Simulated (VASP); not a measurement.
A run of VASP 6.6.1 is set up as follows.

Contents of INCAR:

```
SYSTEM = Bi2Se3
PREC     = Accurate       ! precision mode
ENCUT    = 520            ! plane-wave cutoff, eV
EDIFF    = 1E-8           ! SCF threshold, eV
ISMEAR   = -1             ! smearing method
SIGMA    = 0.03           ! smearing width, eV
LREAL    = .FALSE.        ! projectors in reciprocal space
LASPH    = .TRUE.         ! aspherical terms in the spheres
NELM     = 80             ! most SCF steps
ALGO     = Normal         ! electronic algorithm
ISIF     = 2              ! what is computed and relaxed
LWAVE    = .FALSE.        ! write WAVECAR
LCHARG   = .FALSE.        ! write CHGCAR
GGA      = PS             ! functional
LEFG     = .TRUE.       
NBANDS   = 32             ! bands
```

KPOINTS

```
regular mesh
0
G
  6 6 6
  0 0 0
```

The input POSCAR:

```
Bi2Se3
1.0
    2.1336442757      1.2318600969      9.5453300000
   -2.1336442757      1.2318600969      9.5453300000
    0.0000000000     -2.4637201939      9.5453300000
Bi Se
2 3
Direct
    0.4008000000      0.4008000000      0.4008000000
    0.5992000000      0.5992000000      0.5992000000
    0.0000000000      0.0000000000      0.0000000000
    0.2117000000      0.2117000000      0.2117000000
    0.7883000000      0.7883000000      0.7883000000
```

Potentials or basis: VASP PAW PBE potentials, release 64 (Bi_d, Se).

Command:

```bash
$ cat potpaw_PBE.64/Bi_d/POTCAR potpaw_PBE.64/Se/POTCAR > POTCAR
$ mpirun -np 1 vasp_std > vasp.out
```

(1) Predict the band gap on the k mesh.

(2) Predict the largest force.

(3) Predict the pressure.

Results:

(1) 0.10 eV.

(2) 0.255 eV/Å.

(3) -3.6 GPa.

Caveat: the cell differs from its parent crystal (equal xx and yy strain of +3 %); the cell stands under tension; without QUAD_EFG the Cq values of the log hold for a quadrupole moment of 1 mb, not for the nuclei; the PAW data sets were made with another functional, which shifts forces and pressure a little; spin-orbit coupling is left out, which moves the levels of the heavy elements.

A run of the VASP calculation behind this (5 atoms in its input) needed 12 min (wall time) on one MPI rank of AMD EPYC 9R45 (Zen 5). The host was shared with other jobs.
